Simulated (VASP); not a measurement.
# Mg2CdN2 (P-3m1) in VASP: further runs, part 2 of 2

VASP 6.6.1.

### Step 4. Single point, LDA (strain -0.080 along x and y, +0.040 along z)

File INCAR:

```
SYSTEM = Mg2CdN2
ALGO = Normal ; EDIFF = 1E-7
ENCUT = 520 ; ISIF = 2
ISMEAR = 0 ; LASPH = .True.
LCHARG = .False. ; LREAL = .False.
LWAVE = .False. ; NBANDS = 21
NELM = 80 ; PREC = Accurate
SIGMA = 0.03
```

File KPOINTS:

```
k-points
0
Gamma
  12 12 6
  0 0 0
```

File POSCAR:

```
Mg2CdN2
1.0
    3.2686519838      0.0000000000      0.0000000000
   -1.6343259919      2.8307356541      0.0000000000
    0.0000000000      0.0000000000      6.2231842467
Mg Cd N
2 1 2
Direct
    0.6666666667      0.3333333333      0.1534420000
    0.3333333333      0.6666666667      0.8465580000
    0.0000000000      0.0000000000      0.5000000000
    0.6666666667      0.3333333333      0.7722310000
    0.3333333333      0.6666666667      0.2277690000
```

Potentials or basis: VASP PAW LDA potentials, release 64 (Mg, Cd, N).

Run with:

```console
> cat potpaw_LDA.64/Mg/POTCAR potpaw_LDA.64/Cd/POTCAR potpaw_LDA.64/N/POTCAR > POTCAR
> mpirun -np 1 vasp_std > vasp.out
```

OUTCAR:

```text
SYSTEM = Mg2CdN2
   EDIFF = 1E-7
   ENCUT = 520
   ISIF = 2
   ISMEAR = 0
   LASPH = .True.
   LREAL = .False.
   NELM = 80
   PREC = Accurate

 ion  position               nearest neighbor table
   1  0.667  0.333  0.153-   5 1.94   5 1.94   5 1.94   4 2.37   2 2.68   2 2.68   2 2.68   3 2.87
                             3 2.87   3 2.87
   2  0.333  0.667  0.847-   4 1.94   4 1.94   4 1.94   5 2.37   1 2.68   1 2.68   1 2.68   3 2.87
                             3 2.87   3 2.87
   3  0.000  0.000  0.500-   4 2.54   5 2.54   5 2.54   4 2.54   4 2.54   5 2.54   1 2.87   2 2.87
                             2 2.87   1 2.87   2 2.87   1 2.87
[... 784 lines left out ...]
  Total        7.3029485      7.3029485     -1.5972470      0.0000000     -0.0000000     -0.0000000
  in kB      203.2020864    203.2020864    -44.4428619      0.0000000     -0.0000000     -0.0000000
  external PRESSURE =     120.6537703 kB  Pullay stress =       0.0000000 kB

 VOLUME and BASIS-vectors are now :
 -----------------------------------------------------------------------------
  energy-cutoff  :      520.00
  volume of cell :       57.58
      direct lattice vectors                 reciprocal lattice vectors
     3.268651984  0.000000000  0.000000000     0.305936516  0.176632530  0.000000000
    -1.634325992  2.830735654  0.000000000     0.000000000  0.353265060  0.000000000
     0.000000000  0.000000000  6.223184247     0.000000000  0.000000000  0.160689441

 POSITION                                       TOTAL-FORCE (eV/Angst)
 -----------------------------------------------------------------------------------
      1.63433      0.94358      0.95490         0.000000      0.000000     -0.218661
     -0.00000      1.88716      5.26829        -0.000000      0.000000      0.218661
      0.00000      0.00000      3.11159        -0.000000     -0.000000      0.000000
      1.63433      0.94358      4.80574        -0.000000     -0.000000     -0.573988
     -0.00000      1.88716      1.41745         0.000000     -0.000000      0.573988
 -----------------------------------------------------------------------------------
    total drift:                               -0.000000      0.000000     -0.000000

  FREE ENERGIE OF THE ION-ELECTRON SYSTEM (eV)
  ---------------------------------------------------
  free  energy   TOTEN  =       -24.8594231977 eV

  energy  without entropy=      -24.8594231977  energy(sigma->0) =      -24.85942320
```

OSZICAR:

```text
N       E                     dE             d eps       ncg     rms          rms(c)
DAV:   1     0.152710634263E+03    0.15271E+03   -0.12905E+04  4200   0.116E+03
DAV:   2    -0.217420114301E+02   -0.17445E+03   -0.16452E+03  4936   0.279E+02
DAV:   3    -0.316550408626E+02   -0.99130E+01   -0.98589E+01  5079   0.693E+01
DAV:   4    -0.317149312528E+02   -0.59890E-01   -0.59881E-01  4533   0.585E+00
DAV:   5    -0.317151968369E+02   -0.26558E-03   -0.26558E-03  5041   0.380E-01    0.136E+01
DAV:   6    -0.248176770740E+02    0.68975E+01   -0.21567E+01  5711   0.664E+01    0.100E+01
DAV:   7    -0.250067298396E+02   -0.18905E+00   -0.37677E+00  4395   0.132E+01    0.561E+00
DAV:   8    -0.248976476203E+02    0.10908E+00   -0.65921E-01  4595   0.464E+00    0.163E+00
DAV:   9    -0.248616888868E+02    0.35959E-01   -0.79723E-02  5116   0.185E+00    0.553E-01
DAV:  10    -0.248594696433E+02    0.22192E-02   -0.17288E-02  4498   0.916E-01    0.153E-01
DAV:  11    -0.248594465377E+02    0.23106E-04   -0.15701E-03  4603   0.317E-01    0.831E-02
DAV:  12    -0.248594241561E+02    0.22382E-04   -0.20181E-04  4858   0.109E-01    0.109E-02
DAV:  13    -0.248594232886E+02    0.86748E-06   -0.79367E-06  4585   0.220E-02    0.519E-03
DAV:  14    -0.248594233102E+02   -0.21607E-07   -0.28535E-06  4780   0.936E-03    0.272E-03
DAV:  15    -0.248594231954E+02    0.11484E-06   -0.47976E-07  4425   0.423E-03    0.712E-04
DAV:  16    -0.248594231977E+02   -0.23215E-08   -0.24424E-08  2270   0.970E-04
   1 F= -.24859423E+02 E0= -.24859423E+02  d E =-.123019E-15
```

Wall time 57 s (1 thread of AMD EPYC 9R45 (Zen 5), shared host); peak memory 0.22 GiB.

What came out:

```yaml
Free_energy: -24.8594 eV
Pressure: 12.1 GPa
Largest_force: 0.574 eV/Å
Band_gap_on_the_k_mesh: 0.57 eV (least direct gap 0.70 eV)
```

Forces in eV/Å, atoms in the order of the input:
```
Mg   0.000  0.000 -0.219
Mg   0.000  0.000  0.219
Cd   0.000  0.000  0.000
N    0.000  0.000 -0.574
N    0.000  0.000  0.574
```

Stress tensor (GPa, compression positive):
```
20.32  0.00  0.00
 0.00 20.32  0.00
 0.00  0.00 -4.44
```

Caveat: the cell differs from its parent crystal (strain -0.080 along x and y, +0.040 along z); the stress differs along the axes, from -4 to 20 GPa; semilocal functionals underestimate gaps, and a narrow one can read as zero. A k mesh can miss the band edges.

### Step 5. Single point, LDA (strain -0.040 along x and y, -0.040 along z)

File INCAR:

```
PREC = Accurate ; ENCUT = 520
EDIFF = 1E-7 ; ISMEAR = 0
SIGMA = 0.03 ; LREAL = F
LASPH = T ; NELM = 80
ALGO = Normal ; ISIF = 2
LWAVE = F ; LCHARG = F
NBANDS = 21
```

File KPOINTS:

```
regular mesh
0
Gamma
  12 12 6
```

POSCAR, as its differences from that of step 4:

```diff
@@ -2,5 +2,5 @@
 1.0
-    3.2686519838      0.0000000000      0.0000000000
-   -1.6343259919      2.8307356541      0.0000000000
-    0.0000000000      0.0000000000      6.2231842467
+    3.4107672875      0.0000000000      0.0000000000
+   -1.7053836437      2.9538111174      0.0000000000
+    0.0000000000      0.0000000000      5.7444777661
 Mg Cd N
```

Potentials or basis: VASP PAW LDA potentials, release 64 (Mg, Cd, N).

Run with:

```console
> cat potpaw_LDA.64/Mg/POTCAR potpaw_LDA.64/Cd/POTCAR potpaw_LDA.64/N/POTCAR > POTCAR
> mpirun -np 1 vasp_std > vasp.out
```

OUTCAR:

```text
PREC = Accurate
   ENCUT = 520
   EDIFF = 1E-7
   ISMEAR = 0
   LREAL = F
   LASPH = T
   NELM = 80
   ISIF = 2

 ion  position               nearest neighbor table
   1  0.667  0.333  0.153-   5 2.01   5 2.01   5 2.01   4 2.19   2 2.64   2 2.64   2 2.64   3 2.80
                             3 2.80   3 2.80
   2  0.333  0.667  0.847-   4 2.01   4 2.01   4 2.01   5 2.19   1 2.64   1 2.64   1 2.64   3 2.80
                             3 2.80   3 2.80
[... 786 lines left out ...]
  -------------------------------------------------------------------------------------
  Total        2.9739093      2.9739093      1.5102456      0.0000000      0.0000000      0.0000000
  in kB       82.3290196     82.3290196     41.8092893      0.0000000      0.0000000      0.0000000
  external PRESSURE =      68.8224429 kB  Pullay stress =       0.0000000 kB

 VOLUME and BASIS-vectors are now :
 -----------------------------------------------------------------------------
  energy-cutoff  :      520.00
  volume of cell :       57.87
      direct lattice vectors                 reciprocal lattice vectors
     3.410767288  0.000000000  0.000000000     0.293189161  0.169272841  0.000000000
    -1.705383644  2.953811117  0.000000000     0.000000000  0.338545682  0.000000000
     0.000000000  0.000000000  5.744477766     0.000000000  0.000000000  0.174080228

 POSITION                                       TOTAL-FORCE (eV/Angst)
 -----------------------------------------------------------------------------------
      1.70538      0.98460      0.88144        -0.000000      0.000000     -0.086181
     -0.00000      1.96921      4.86303         0.000000     -0.000000      0.086181
      0.00000      0.00000      2.87224        -0.000000      0.000000      0.000000
      1.70538      0.98460      4.43606        -0.000000      0.000000     -0.310010
     -0.00000      1.96921      1.30841        -0.000000      0.000000      0.310010
 -----------------------------------------------------------------------------------
    total drift:                                0.000000     -0.000000      0.000000

  FREE ENERGIE OF THE ION-ELECTRON SYSTEM (eV)
  ---------------------------------------------------
  free  energy   TOTEN  =       -25.2935422832 eV

  energy  without entropy=      -25.2935422832  energy(sigma->0) =      -25.29354228
```

Wall time 75 s (1 thread of AMD EPYC 9R45 (Zen 5), shared host); peak memory 0.22 GiB.

What came out:

```yaml
Free_energy: -25.2935 eV
Pressure: 6.9 GPa
Largest_force: 0.310 eV/Å
Band_gap_on_the_k_mesh: 0.97 eV (least direct gap 1.34 eV)
```

Forces on the atoms (eV/Å):
```
Mg   0.000  0.000 -0.086
Mg   0.000  0.000  0.086
Cd   0.000  0.000  0.000
N    0.000  0.000 -0.310
N    0.000  0.000  0.310
```

Stress tensor (GPa, compression positive):
```
8.23 0.00 0.00
0.00 8.23 0.00
0.00 0.00 4.18
```

Levels at points of the mesh, in eV from the valence-band top:
| k point | band 10 | band 11 | band 12 | band 13 | band 14 | band 15 | band 16 | band 17 |
| --- | --- | --- | --- | --- | --- | --- | --- | --- |
| (0.00, 0.00, 0.00) | -0.50 | -0.50 | -0.36 | -0.36 | 0.97 | 4.78 | 7.59 | 9.56 |
| (0.50, 0.00, 0.00) | -2.79 | -1.68 | -1.02 | -0.16 | 3.98 | 4.43 | 5.34 | 7.71 |
| (0.00, 0.00, 0.50) | -0.73 | -0.73 | -0.10 | -0.10 | 3.57 | 3.58 | 8.17 | 9.80 |
| (0.50, 0.00, 0.50) | -1.57 | -1.16 | -0.82 | -0.53 | 3.18 | 3.43 | 7.03 | 8.21 |

Caveat: the cell differs from its parent crystal (strain -0.040 along x and y, -0.040 along z); the cell stands under pressure. A k mesh can miss the band edges.

### Step 6. Single point, LDA (strain -0.080 along x and y, +0.080 along z)

INCAR, as its differences from that of step 5:

```diff
@@ -1,3 +1,3 @@
 PREC = Accurate ; ENCUT = 520
-EDIFF = 1E-7 ; ISMEAR = 0
+EDIFF = 1E-6 ; ISMEAR = 0
 SIGMA = 0.03 ; LREAL = F
```

KPOINTS is that of step 5.

POSCAR, as its differences from that of step 5:

```diff
@@ -2,5 +2,5 @@
 1.0
-    3.4107672875      0.0000000000      0.0000000000
-   -1.7053836437      2.9538111174      0.0000000000
-    0.0000000000      0.0000000000      5.7444777661
+    3.2686519838      0.0000000000      0.0000000000
+   -1.6343259919      2.8307356541      0.0000000000
+    0.0000000000      0.0000000000      6.4625374869
 Mg Cd N
```

Potentials or basis: VASP PAW LDA potentials, release 64 (Mg, Cd, N).

Run with:

```console
> cat potpaw_LDA.64/Mg/POTCAR potpaw_LDA.64/Cd/POTCAR potpaw_LDA.64/N/POTCAR > POTCAR
> mpirun -np 1 vasp_std > vasp.out
```

It took 45 s on 1 thread of AMD EPYC 9R45 (Zen 5), shared host; peak memory 0.22 GiB.

The run converged. Its results:

| Property | Result |
| --- | --- |
| Free energy | -24.7543 eV |
| Pressure | 7.7 GPa |
| Largest force | 0.625 eV/Å |
| Band gap on the k mesh | 0.14 eV (least direct gap 0.26 eV) |

Forces in eV/Å, atoms in the order of the input:
```
Mg   0.000  0.000 -0.018
Mg   0.000  0.000  0.018
Cd   0.000  0.000  0.000
N    0.000  0.000 -0.625
N    0.000  0.000  0.625
```

Stress tensor (GPa, compression positive):
```
 16.84   0.00   0.00
  0.00  16.84   0.00
  0.00   0.00 -10.65
```

Levels at points of the mesh, in eV from the valence-band top:
```csv
k point,band 10,band 11,band 12,band 13,band 14,band 15,band 16,band 17
"(0.00, 0.00, 0.00)",-0.23,-0.23,-0.11,-0.11,0.14,5.49,6.52,10.35
"(0.50, 0.00, 0.00)",-2.80,-1.18,-1.14,-0.24,3.30,3.64,5.26,7.01
"(0.00, 0.00, 0.50)",-0.33,-0.33,0.00,0.00,2.95,3.47,7.55,9.16
"(0.50, 0.00, 0.50)",-1.80,-0.90,-0.83,-0.60,2.43,2.88,6.61,7.84
```

Caveat: the cell differs from its parent crystal (strain -0.080 along x and y, +0.080 along z); the stress differs along the axes, from -11 to 17 GPa; semilocal functionals underestimate gaps, and a narrow one can read as zero. A k mesh can miss the band edges.

### Step 7. Summary

| cell | gap on the mesh (eV) | pressure (GPa) | largest force (eV/Å) |
| --- | --- | --- | --- |
| a = 3.269, b = 3.269, c = 5.984 Å, angles 90.0, 90.0, 120.0°, 5 atoms | 0.99 | 17.7 | 0.54 |
| a = 3.411, b = 3.411, c = 5.505 Å, angles 90.0, 90.0, 120.0°, 5 atoms | 1.20 | 13.6 | 0.51 |
| a = 3.269, b = 3.269, c = 6.223 Å, angles 90.0, 90.0, 120.0°, 5 atoms | 0.57 | 12.1 | 0.57 |
| a = 3.411, b = 3.411, c = 5.744 Å, angles 90.0, 90.0, 120.0°, 5 atoms | 0.97 | 6.9 | 0.31 |
| a = 3.269, b = 3.269, c = 6.463 Å, angles 90.0, 90.0, 120.0°, 5 atoms | 0.14 | 7.7 | 0.62 |

Alike in all rows: task single point; level LDA; potentials or basis VASP PAW LDA potentials, release 64 (Mg, Cd, N); no spin polarisation; k mesh 12 × 12 × 6; cutoff (eV) 520; smearing gaussian 0.03 eV.

Caveats: the cell stands under pressure (at least some runs); semilocal functionals underestimate gaps, and a narrow one can read as zero (at least some runs); the stress differs along the axes, from 4 to 25 GPa (at least some runs); the stress differs along the axes, from -4 to 20 GPa (at least some runs); the stress differs along the axes, from -11 to 17 GPa (at least some runs).

Absolute energies hang on the potentials; compare differences alone.
